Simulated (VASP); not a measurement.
# DyMgF (P4/nmm) in VASP: notebook, part 2 of 2

VASP 6.6.1.

### 3 Single point, PBE (18.49 Å³/atom)

Input file INCAR:

```
ALGO = Normal
EDIFF = 1E-6
ENCUT = 600
GGA = PE
GGA_COMPAT = False
ISIF = 2
ISMEAR = 0
LASPH = True
LCHARG = False
LMAXMIX = 6
LREAL = False
LWAVE = False
NBANDS = 27
NELM = 200
PREC = Accurate
SIGMA = 0.1
```

Input file KPOINTS:

```
k-points
0
Gamma
  10 10 4
```

Input file POSCAR:

```
DyMgF
1.0
    3.3495524728      0.0000000000      0.0000000000
    0.0000000000      3.3495524728      0.0000000000
    0.0000000000      0.0000000000      9.8878671636
Dy Mg F
2 2 2
Direct
    0.0000000000      0.5000000000      0.3758776374
    0.5000000000      0.0000000000      0.6241223626
    0.0000000000      0.5000000000      0.8785861832
    0.5000000000      0.0000000000      0.1214138168
    0.0000000000      0.0000000000      0.0000000000
    0.5000000000      0.5000000000      0.0000000000
```

Potentials or basis: VASP PAW PBE potentials, release 64 (Dy_3, Mg, F), 4f in core.

On the command line:

```sh
$ cat potpaw_PBE.64/Dy_3/POTCAR potpaw_PBE.64/Mg/POTCAR potpaw_PBE.64/F/POTCAR > POTCAR
$ mpirun -np 1 vasp_std > vasp.out
```

OUTCAR:

```text
EDIFF = 1E-6
   ENCUT = 600
   GGA = PE
   ISIF = 2
   ISMEAR = 0
   LASPH = True
   LREAL = False
   NELM = 200
   PREC = Accurate

 ion  position               nearest neighbor table
   1  0.000  0.500  0.376-   2 3.41   2 3.41   2 3.41   2 3.41   4 3.46   4 3.46   4 3.46   4 3.46

   2  0.500  0.000  0.624-   1 3.41   1 3.41   1 3.41   1 3.41   3 3.46   3 3.46   3 3.46   3 3.46

   3  0.000  0.500  0.879-   5 2.06   6 2.06   5 2.06   6 2.06   4 3.37   4 3.37   4 3.37   4 3.37
                             2 3.46   2 3.46   2 3.46   2 3.46
   4  0.500  0.000  0.121-   5 2.06   6 2.06   6 2.06   5 2.06   3 3.37   3 3.37   3 3.37   3 3.37
                             1 3.46   1 3.46   1 3.46   1 3.46
   5  0.000  0.000  0.000-   3 2.06   4 2.06   3 2.06   4 2.06
   6  0.500  0.500  0.000-   3 2.06   4 2.06   4 2.06   3 2.06

  LATTYP: Found a simple tetragonal cell.
 ALAT       =     3.3495524728
 C/A-ratio  =     2.9519964962

  Lattice vectors:

 A1 = (   3.3495524728,   0.0000000000,   0.0000000000)
 A2 = (   0.0000000000,   3.3495524728,   0.0000000000)
 A3 = (   0.0000000000,   0.0000000000,   9.8878671636)

Analysis of symmetry for initial positions (statically):
=====================================================================
 Subroutine PRICEL returns:
 Original cell was already a primitive cell.

 Routine SETGRP: Setting up the symmetry group for a
 simple tetragonal supercell.

 Subroutine GETGRP returns: Found 16 space group operations
 (whereof  8 operations were pure point group operations)
 out of a pool of 16 trial point group operations.

The static configuration has the point symmetry D_2d.
 The point group associated with its full space group is D_4h.

Analysis of symmetry for dynamics (positions and initial velocities):
=====================================================================
 Subroutine PRICEL returns:
 Original cell was already a primitive cell.

 Routine SETGRP: Setting up the symmetry group for a
 simple tetragonal supercell.

 Subroutine GETGRP returns: Found 16 space group operations
 (whereof  8 operations were pure point group operations)
 out of a pool of 16 trial point group operations.

The dynamic configuration has the point symmetry D_2d.
 The point group associated with its full space group is D_4h.

 Subroutine INISYM returns: Found 16 space group operations
 (whereof  8 operations are pure point group operations),
 and found     1 'primitive' translations

----------------------------------------------------------------------------------------

                                     Primitive cell

  volume of cell :     110.9369

  direct lattice vectors                    reciprocal lattice vectors
     3.349552473  0.000000000  0.000000000     0.298547346  0.000000000  0.000000000
     0.000000000  3.349552473  0.000000000     0.000000000  0.298547346  0.000000000
     0.000000000  0.000000000  9.887867164     0.000000000  0.000000000  0.101134045

  length of vectors
     3.349552473  3.349552473  9.887867164     0.298547346  0.298547346  0.101134045

  position of ions in fractional coordinates (direct lattice)
[... 43 lines left out ...]
            Coordinates               Weight
  0.000000  0.000000  0.000000      1.000000
  0.100000  0.000000  0.000000      4.000000
  0.200000  0.000000  0.000000      4.000000
  0.300000  0.000000  0.000000      4.000000
  0.400000  0.000000  0.000000      4.000000
  0.500000  0.000000  0.000000      2.000000
[... 16 lines left out ...]
  0.100000  0.000000  0.250000      8.000000
  0.200000  0.000000  0.250000      8.000000
 [... further k-points ...]
   k-points           NKPTS =     63   k-points in BZ     NKDIM =     63   number of bands    NBANDS=     27
   number of dos      NEDOS =    301   number of ions     NIONS =      6
   total plane-waves  NPLWV =  62720
   dimension x,y,z NGX =    28 NGY =   28 NGZ =   80
   dimension x,y,z NGXF=    56 NGYF=   56 NGZF=  160
   ions per type =               2   2   2
   NGX,Y,Z   is equivalent  to a cutoff of  13.90, 13.90, 13.45 a.u.
   NGXF,Y,Z  is equivalent  to a cutoff of  27.79, 27.79, 26.90 a.u.
 SYSTEM =  unknown system
   PREC   = accura    normal or accurate (medium, high low for compatibility)
   ISTART =      0    job   : 0-new  1-cont  2-samecut
   ICHARG =      2    charge: 1-file 2-atom 10-const
   ISPIN  =      1    spin polarized calculation?
   LNONCOLLINEAR =      F non collinear calculations
   LSORBIT =      F    spin-orbit coupling
   LASPH  =      T    aspherical Exc in radial PAW
   ENCUT  =  600.0 eV  44.10 Ry    6.64 a.u.   6.69  6.69 19.75*2*pi/ulx,y,z
   NELM   =    200;   NELMIN=  2; NELMDL= -5     # of ELM steps
   EDIFF  = 0.1E-05   stopping-criterion for ELM
   LREAL  =      F    real-space projection
   EDIFFG = 0.1E-04   stopping-criterion for IOM
   NSW    =      0    number of steps for IOM
   IBRION =     -1    ionic relax: 0-MD 1-quasi-New 2-CG
   NFREE  =      0    steps in history (QN), initial steepest desc. (CG)
   ISIF   =      2    stress and relaxation
   ISYM   =      2    0-nonsym 1-usesym 2-fastsym
   POTIM  = 0.5000    time-step for ionic-motion
   TEBEG  =    0.0;   TEEND  =   0.0 temperature during run
   PSTRESS=    0.0 pullay stress
   NELECT =      36.0000    total number of electrons
   NUPDOWN=      -1.0000    fix difference up-down
   EMIN   =  10.00;   EMAX   =-10.00  energy-range for DOS
   EFERMI =   0.00;   METHOD = LEGACY
   ISMEAR =     0;   SIGMA  =   0.10  broadening in eV -4-tet -1-fermi 0-gaus
   EFERMI_NEDOS =   21; number of points for ismear=-14 and -15
   IALGO  =     38    algorithm
   IMIX   =      4    mixing-type and parameters
     AMIX     =   0.40;   BMIX     =  1.00
     AMIX_MAG =   1.60;   BMIX_MAG =  1.00
  volume/ion in A,a.u.               =      18.49       124.77
  Fermi-wavevector in a.u.,A,eV,Ry     =   1.124994  2.125931 17.219695  1.265612
  Thomas-Fermi vector in A             =   2.261669
   LORBIT       =      0    0 simple, 1 ext, 2 COOP (PROOUT), +10 PAW based schemes
   GGA     = PE    functional components
   LHFCALC =     F    Hartree Fock is set to
   AEXX    =    0.0000 exact exchange contribution
   IVDW    =     0    specifies the selected vdW correction
   LEPSILON=     F    determine dielectric tensor
   LRPA    =     F    only Hartree local field effects (RPA)
 non-spin polarized calculation
 Gauss-broadening in eV      SIGMA  =   0.10
  energy-cutoff  :      600.00
  volume of cell :      110.94
 maximum number of plane-waves:      3736
 NGX is ok and might be reduce to    28
   NGX = 13   NGY = 13   NGZ = 39

 number of electron      35.9999986 magnetization

 Free energy of the ion-electron system (eV)
  ---------------------------------------------------
  ext. energy  EPLUGINS =         0.00000000
  ---------------------------------------------------
  free energy    TOTEN  =       -25.02475846 eV

  energy without entropy =      -25.00611887  energy(sigma->0) =      -25.01543866

 E-fermi :   3.7784     XC(G=0):  -9.8599

 val. band max:        3.7740551619   @ k =   0.3000   0.2000   0.5000
 cond. band min:       3.7969136070   @ k =   0.2000   0.1000   0.0000
 fundamental gap:      0.0228584451
 Fermi energy:         3.7784083835

 k-point     1 :       0.0000    0.0000    0.0000
  band No.  band energies     occupation
      1     -22.8839      2.00000
      2     -21.2458      2.00000
      3     -19.4860      2.00000
      4     -19.0283      2.00000
      5     -19.0283      2.00000
      6     -19.0134      2.00000
[... 709 lines left out ...]
     26       8.8979      0.00000
     27       9.5174      0.00000

 [... further k-points ...]

------------------------ aborting loop because EDIFF is reached ----------------------------------------

  FORCE on cell =-STRESS in cart. coord.  units (eV):
  Direction    XX          YY          ZZ          XY          YZ          ZX
  --------------------------------------------------------------------------------------
  -------------------------------------------------------------------------------------
  Total        5.1216734      5.1216734      5.1683981      0.0000000      0.0000000      0.0000000
  in kB       73.9684081     73.9684081     74.6432170      0.0000000      0.0000000      0.0000000
  external PRESSURE =      74.1933444 kB  Pullay stress =       0.0000000 kB

 VOLUME and BASIS-vectors are now :
 -----------------------------------------------------------------------------
  energy-cutoff  :      600.00
  volume of cell :      110.94
      direct lattice vectors                 reciprocal lattice vectors
     3.349552473  0.000000000  0.000000000     0.298547346  0.000000000  0.000000000
     0.000000000  3.349552473  0.000000000     0.000000000  0.298547346  0.000000000
     0.000000000  0.000000000  9.887867164     0.000000000  0.000000000  0.101134045

 POSITION                                       TOTAL-FORCE (eV/Angst)
 -----------------------------------------------------------------------------------
      0.00000      1.67478      3.71663         0.000000      0.000000     -0.022362
      1.67478      0.00000      6.17124         0.000000     -0.000000      0.022362
      0.00000      1.67478      8.68734         0.000000      0.000000      0.061756
      1.67478      0.00000      1.20052         0.000000      0.000000     -0.061756
      0.00000      0.00000      0.00000         0.000000      0.000000      0.000000
      1.67478      1.67478      0.00000        -0.000000     -0.000000      0.000000
 -----------------------------------------------------------------------------------
    total drift:                                0.000000      0.000000     -0.000000

  FREE ENERGIE OF THE ION-ELECTRON SYSTEM (eV)
  ---------------------------------------------------
  free  energy   TOTEN  =       -25.0247584595 eV

  energy  without entropy=      -25.0061188697  energy(sigma->0) =      -25.01543866
```

It took 88 s on 1 thread of Intel Xeon 6975P-C (Granite Rapids), shared host; peak memory 0.39 GiB.

Results:

```yaml
Free_energy: -25.0248 eV
Pressure: 7.4 GPa
Largest_force: 0.062 eV/Å
Band_gap_on_the_k_mesh: zero (bands 18 and 19 overlap by 0.80 eV)
```

Forces in eV/Å, atoms in the order of the input:
```
Dy   0.000  0.000 -0.022
Dy   0.000  0.000  0.022
Mg   0.000  0.000  0.062
Mg   0.000  0.000 -0.062
F    0.000  0.000  0.000
F    0.000  0.000  0.000
```

Caveat: the cell stands under pressure; spin-orbit coupling is left out, which moves the levels of the heavy elements; the 4f electrons are frozen in the core, so they carry no moment and show no levels; the run has no spin polarisation.

The gap in the log of VASP goes by the Fermi energy; the results here count the filled bands.